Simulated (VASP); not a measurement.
Set up this calculation in VASP 6.6.1, as the native input.

```yaml
Task: single point
Functional: PBE
Potentials_or_basis: VASP PAW PBE potentials, release 64 (Y_sv)
Cutoff: 520 eV
k_mesh: 10 × 10 × 3
Occupations: tetrahedron
Spin: no spin polarisation
Dipole_correction: no
Further_INCAR_settings: ALGO = Normal; EDIFF = 1e-07; NBANDS = 30
```

The structure of Y lies in POSCAR:

```
Y
1.0
    3.0403597941      0.0000000000      0.0000000000
   -1.5201798970      2.6330288184      0.0000000000
    0.0000000000      0.0000000000      9.7574885999
Y
4
Direct
    0.0000000000      0.0000000000      0.0000000000
    0.0000000000      0.0000000000      0.5000000000
    0.3333333333      0.6666666667      0.2500000000
    0.6666666667      0.3333333333      0.7500000000
```

The input as run:

INCAR

```
PREC     = Accurate       # precision mode
ENCUT    = 520            # plane-wave cutoff, eV
EDIFF    = 1E-7           # SCF threshold, eV
ISMEAR   = -5             # smearing method
SIGMA    = 0.1            # smearing width, eV
LREAL    = F              # projectors in reciprocal space
LASPH    = T              # aspherical terms in the spheres
NELM     = 60             # most SCF steps
ALGO     = Normal         # electronic algorithm
ISIF     = 2              # what is computed and relaxed
LWAVE    = F              # write WAVECAR
LCHARG   = F              # write CHGCAR
GGA      = PE             # functional
NBANDS   = 30             # bands
```

KPOINTS

```
regular mesh
0
Gamma
  10 10 3
```

Potentials or basis: VASP PAW PBE potentials, release 64 (Y_sv).

The run is started by

```console
$ cat potpaw_PBE.64/Y_sv/POTCAR > POTCAR
$ mpirun -np 1 vasp_std > vasp.out
```

It gave:

```json
{"Pressure": "43.3 GPa", "Band gap on the k mesh": "zero (bands 22 and 23 overlap by 2.30 eV)"}
```

Caveat: the cell stands under pressure; tetrahedron occupations give inexact forces and stress in metals.

Run time: 100 s on 1 thread of AMD EPYC 9755 128-Core Processor (shared host), peak memory 0.2 GiB.
